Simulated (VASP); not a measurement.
Here is a VASP 6.6.1 calculation.

INCAR

```
  PREC = Accurate
  ENCUT = 600
  EDIFF = 1E-6
  ISMEAR = 0
  SIGMA = 0.1
  LREAL = False
  LASPH = True
  NELM = 100
  ALGO = Fast
  ISIF = 3
  LWAVE = False
  LCHARG = False
  GGA = PE
  IBRION = 2
  NSW = 100
  EDIFFG = -0.01
```

File KPOINTS:

```
regular mesh
0
Gamma
  12 12 12
```

File POSCAR:

```
ZrNb3
1.0
    4.2755210551      0.0000000000      0.0000000000
    0.0000000000      4.2755210551      0.0000000000
    0.0000000000      0.0000000000      4.2755210551
Zr Nb
1 3
Direct
    0.0000000000      0.0000000000      0.0000000000
    0.0000000000      0.5000000000      0.5000000000
    0.5000000000      0.0000000000      0.5000000000
    0.5000000000      0.5000000000      0.0000000000
```

Potentials or basis: VASP PAW PBE potentials, release 64 (Zr_sv, Nb_sv).

Command:

```sh
$ cat potpaw_PBE.64/Zr_sv/POTCAR potpaw_PBE.64/Nb_sv/POTCAR > POTCAR
$ mpirun -np 1 vasp_std > vasp.out
```

Task: Predict the space group after relaxing (to 0.1 Å).

Result: Pm-3m (No. 221).

Task: Predict the relaxed cell.

Result: a = 4.287 Å, b = 4.287 Å, c = 4.287 Å, α = 90.00°, β = 90.00°, γ = 90.00°.

Task: Estimate the band gap on the k mesh.

Result: Zero (an odd number of electrons rules out a gap without spin polarisation).

Task: What does it give for the relaxed volume?

Result: 19.70 Å³/atom.

The path:
| step | energy change (eV) | largest force (eV/Å) | pressure (GPa) | volume (Å³) |
| --- | --- | --- | --- | --- |
| 1 | 0.0000 | 0.0000 | 1.16 | 78.16 |
| 2 | 0.0031 | 0.0000 | -1.73 | 79.77 |
| 3 | -0.0023 | 0.0000 | 0.00 | 78.79 |

The PBE cell relaxation behind this (4 atoms in its input) needed 57 min on one MPI rank of Intel Xeon 8259CL. The host was shared, so the time is rough.
